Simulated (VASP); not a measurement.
# P (Imma) in VASP: further runs

P is run at these levels: PBEsol; tasks: single point.

All numbers are computed with VASP 6.6.1; they aren't measurements. Logs are shortened: lines on timing, memory, paths and dates and some standing lists are left out, and cuts for length are marked.

### Step 1. The cell of the first run

Symmetry: Imma, No. 74, orthorhombic system. Conventional cell: a = 3.429 Å, b = 5.099 Å, c = 3.618 Å, α = 90.00°, β = 90.00°, γ = 90.00°. Within 2.9 Å of P (site symmetry mm2) lie 6 P at 2.23 to 2.79 Å.

### Step 2. Single point, PBEsol

INCAR reads:

```
  PREC = Accurate
  ENCUT = 520
  EDIFF = 1E-6
  ISMEAR = 0
  SIGMA = 0.15
  LREAL = F
  LASPH = T
  NELM = 60
  ALGO = Normal
  ISIF = 2
  LWAVE = F
  LCHARG = T
  GGA = PS
  LELF = T
  LVHAR = T
  NBANDS = 12
```

KPOINTS reads:

```
Automatic mesh
0
Gamma
  20 20 20
```

POSCAR reads:

```
P
1.0
   -1.7146842933      2.5496236348      1.8090357972
    1.7146842933     -2.5496236348      1.8090357972
    1.7146842933      2.5496236348     -1.8090357972
P
2
Direct
    0.8033091100      0.0533091100      0.7500000000
    0.1966908900      0.9466908900      0.2500000000
```

Potentials or basis: VASP PAW PBE potentials, release 64 (P).

Started as:

```console
cat potpaw_PBE.64/P/POTCAR > POTCAR
mpirun -np 1 vasp_std > vasp.out
```

OUTCAR:

```text
PREC = Accurate
   ENCUT = 520
   EDIFF = 1E-6
   ISMEAR = 0
   LREAL = F
   LASPH = T
   NELM = 60
   ISIF = 2
   GGA = PS

 ion  position               nearest neighbor table
   1  0.803  0.053  0.750-   2 2.23   2 2.23   2 2.58   2 2.58   2 2.79   2 2.79
   2  0.197  0.947  0.250-   1 2.23   1 2.23   1 2.58   1 2.58   1 2.79   1 2.79

  LATTYP: Found a body centered orthorhombic cell.
 ALAT       =     3.4293685866
 B/A-ratio  =     1.0550255836
 C/A-ratio  =     1.4869347347

  Lattice vectors:

 A1 = (   1.7146842933,  -2.5496236348,  -1.8090357972)
 A2 = (  -1.7146842933,  -2.5496236348,   1.8090357972)
 A3 = (  -1.7146842933,   2.5496236348,  -1.8090357972)

Analysis of symmetry for initial positions (statically):
=====================================================================
 Subroutine PRICEL returns:
 Original cell was already a primitive cell.

 Routine SETGRP: Setting up the symmetry group for a
 body centered orthorhombic supercell.

 Subroutine GETGRP returns: Found  8 space group operations
 (whereof  4 operations were pure point group operations)
 out of a pool of  8 trial point group operations.

The static configuration has the point symmetry C_2h.
 The point group associated with its full space group is D_2h.

Analysis of symmetry for dynamics (positions and initial velocities):
=====================================================================
 Subroutine PRICEL returns:
 Original cell was already a primitive cell.

 Routine SETGRP: Setting up the symmetry group for a
 body centered orthorhombic supercell.

 Subroutine GETGRP returns: Found  8 space group operations
 (whereof  4 operations were pure point group operations)
 out of a pool of  8 trial point group operations.

The dynamic configuration has the point symmetry C_2h.
 The point group associated with its full space group is D_2h.

 Subroutine INISYM returns: Found  8 space group operations
 (whereof  4 operations are pure point group operations),
 and found     1 'primitive' translations

----------------------------------------------------------------------------------------

                                     Primitive cell

  volume of cell :      31.6350

  direct lattice vectors                    reciprocal lattice vectors
    -1.714684293  2.549623635  1.809035797     0.000000000  0.196107376  0.276390329
     1.714684293 -2.549623635  1.809035797     0.291598869  0.000000000  0.276390329
     1.714684293  2.549623635 -1.809035797     0.291598869  0.196107376  0.000000000

  length of vectors
[... 93 lines left out ...]
   NELECT =      10.0000    total number of electrons
   NUPDOWN=      -1.0000    fix difference up-down
   EMIN   =  10.00;   EMAX   =-10.00  energy-range for DOS
   EFERMI =   0.00;   METHOD = LEGACY
   ISMEAR =     0;   SIGMA  =   0.15  broadening in eV -4-tet -1-fermi 0-gaus
   EFERMI_NEDOS =   21; number of points for ismear=-14 and -15
   IALGO  =     38    algorithm
   IMIX   =      4    mixing-type and parameters
     AMIX     =   0.40;   BMIX     =  1.00
     AMIX_MAG =   1.60;   BMIX_MAG =  1.00
  volume/ion in A,a.u.               =      15.82       106.74
  Fermi-wavevector in a.u.,A,eV,Ry     =   1.115199  2.107421 16.921141  1.243669
  Thomas-Fermi vector in A             =   2.251801
   LORBIT       =      0    0 simple, 1 ext, 2 COOP (PROOUT), +10 PAW based schemes
   GGA     = PS    functional components
   LHFCALC =     F    Hartree Fock is set to
   AEXX    =    0.0000 exact exchange contribution
   IVDW    =     0    specifies the selected vdW correction
   LEPSILON=     F    determine dielectric tensor
   LRPA    =     F    only Hartree local field effects (RPA)
 non-spin polarized calculation
 Gauss-broadening in eV      SIGMA  =   0.15
  energy-cutoff  :      520.00
  volume of cell :       31.63
 maximum number of plane-waves:       871
   NGX = 13   NGY = 13   NGZ = 13

 number of electron      10.0000000 magnetization

 number of electron       9.9999999 magnetization

 Free energy of the ion-electron system (eV)
  ---------------------------------------------------
  ext. energy  EPLUGINS =         0.00000000
  ---------------------------------------------------
  free energy    TOTEN  =       -11.53179373 eV

  energy without entropy =      -11.52939543  energy(sigma->0) =      -11.53059458

 E-fermi :   8.8275     XC(G=0): -10.9704

 val. band max:        8.8163632377   @ k =   0.2000  -0.1500   0.0500
 cond. band min:       8.8398631832   @ k =   0.5000   0.2500   0.1000
 fundamental gap:      0.0234999455
 Fermi energy:         8.8275209866

 k-point     1 :       0.0000    0.0000    0.0000
  band No.  band energies     occupation
      1      -7.4848      2.00000
      2       5.7043      2.00000
      3       6.0037      2.00000
      4       6.0244      2.00000
      5       7.0305      2.00000
      6      10.3863      0.00000
      7      11.0762      0.00000
      8      13.4212      0.00000
      9      13.7740      0.00000
     10      15.2014      0.00000
     11      15.5756      0.00000
     12      15.8991      0.00000
[... 331 lines left out ...]
 k-point    24 :      -0.4000    0.0500   -0.0000
  band No.  band energies     occupation
      1      -5.6366      2.00000
      2      -0.8310      2.00000
      3       5.1082      2.00000
      4       7.0970      2.00000
      5       7.4347      2.00000
      6       9.4343      0.00000
      7       9.7322      0.00000
      8      11.3631      0.00000
      9      16.4246      0.00000
     10      16.6469      0.00000
     11      18.4147      0.00000
     12      22.3390      0.00000

 [... further k-points ...]

------------------------ aborting loop because EDIFF is reached ----------------------------------------

  FORCE on cell =-STRESS in cart. coord.  units (eV):
  Direction    XX          YY          ZZ          XY          YZ          ZX
  --------------------------------------------------------------------------------------
  -------------------------------------------------------------------------------------
  Total       -0.1618043     -1.1553235      0.6308006      0.0000000      0.0000000      0.0000000
  in kB       -8.1947035    -58.5122481     31.9473813      0.0000000      0.0000000      0.0000000
  external PRESSURE =     -11.5865234 kB  Pullay stress =       0.0000000 kB

 VOLUME and BASIS-vectors are now :
 -----------------------------------------------------------------------------
  energy-cutoff  :      520.00
  volume of cell :       31.63
      direct lattice vectors                 reciprocal lattice vectors
    -1.714684293  2.549623635  1.809035797     0.000000000  0.196107376  0.276390329
     1.714684293 -2.549623635  1.809035797     0.291598869  0.000000000  0.276390329
     1.714684293  2.549623635 -1.809035797     0.291598869  0.196107376  0.000000000

 POSITION                                       TOTAL-FORCE (eV/Angst)
 -----------------------------------------------------------------------------------
      0.00000      3.82444      0.19288        -0.000000     -0.000000     -0.597099
      1.71468     -1.27481      1.61616         0.000000      0.000000      0.597099
 -----------------------------------------------------------------------------------
    total drift:                                0.000000     -0.000000     -0.000000

  FREE ENERGIE OF THE ION-ELECTRON SYSTEM (eV)
  ---------------------------------------------------
  free  energy   TOTEN  =       -11.5317937327 eV

  energy  without entropy=      -11.5293954329  energy(sigma->0) =      -11.53059458
```

OSZICAR:

```text
N       E                     dE             d eps       ncg     rms          rms(c)
DAV:   1     0.176605558444E+02    0.17661E+02   -0.44408E+03 28000   0.717E+02
DAV:   2    -0.105451338157E+02   -0.28206E+02   -0.26911E+02 36904   0.112E+02
DAV:   3    -0.115745785836E+02   -0.10294E+01   -0.10218E+01 36176   0.197E+01
DAV:   4    -0.115810208904E+02   -0.64423E-02   -0.64399E-02 33120   0.187E+00
DAV:   5    -0.115810696415E+02   -0.48751E-04   -0.48750E-04 36612   0.157E-01    0.683E+00
DAV:   6    -0.115484409818E+02    0.32629E-01   -0.90810E-03 32900   0.571E-01    0.403E+00
DAV:   7    -0.115317685087E+02    0.16672E-01   -0.17821E-02 33140   0.838E-01    0.899E-02
DAV:   8    -0.115317762129E+02   -0.77041E-05   -0.20177E-03 32428   0.306E-01    0.805E-02
DAV:   9    -0.115317868169E+02   -0.10604E-04   -0.67970E-05 35668   0.574E-02    0.519E-02
DAV:  10    -0.115317936069E+02   -0.67901E-05   -0.67345E-06 33536   0.172E-02    0.115E-02
DAV:  11    -0.115317937327E+02   -0.12574E-06   -0.64930E-07 20788   0.553E-03
   1 F= -.11531794E+02 E0= -.11530595E+02  d E =-.239830E-02
```

stdout:

```text
POSCAR found type information on POSCAR P
 POSCAR found :  1 types and       2 ions
 scaLAPACK will be used
 -----------------------------------------------------------------------------
|                                                                             |
|                                                                             |
|     You enforced a specific xc type in the INCAR file but a different       |
|     I HOPE YOU KNOW WHAT YOU ARE DOING!                                     |
|                                                                             |
 -----------------------------------------------------------------------------

 LDA part: xc-table for (Slater+PW92), standard interpolation
 POSCAR, INCAR and KPOINTS ok, starting setup
 FFT: planning ... GRIDC
 FFT: planning ... GRID_SOFT
 FFT: planning ... GRID
 WAVECAR not read
 entering main loop
```

It took 3 min on 1 thread of AMD EPYC 9R45 (Zen 5), shared host; peak memory 0.4 GiB.

What came out:

```yaml
Free_energy: -11.5318 eV
Pressure: -1.2 GPa
Largest_force: 0.597 eV/Å
Band_gap_on_the_k_mesh: zero (bands 5 and 6 overlap by 1.36 eV)
```

Forces on the atoms (eV/Å):
```
P    0.000  0.000 -0.597
P    0.000  0.000  0.597
```

Caveat: the stress differs along the axes, from -6 to 3 GPa; the PAW data sets were made with another functional, which shifts forces and pressure a little.

[end of part 1 of 3]

The gap in the log of VASP goes by the Fermi energy; the results here count the filled bands.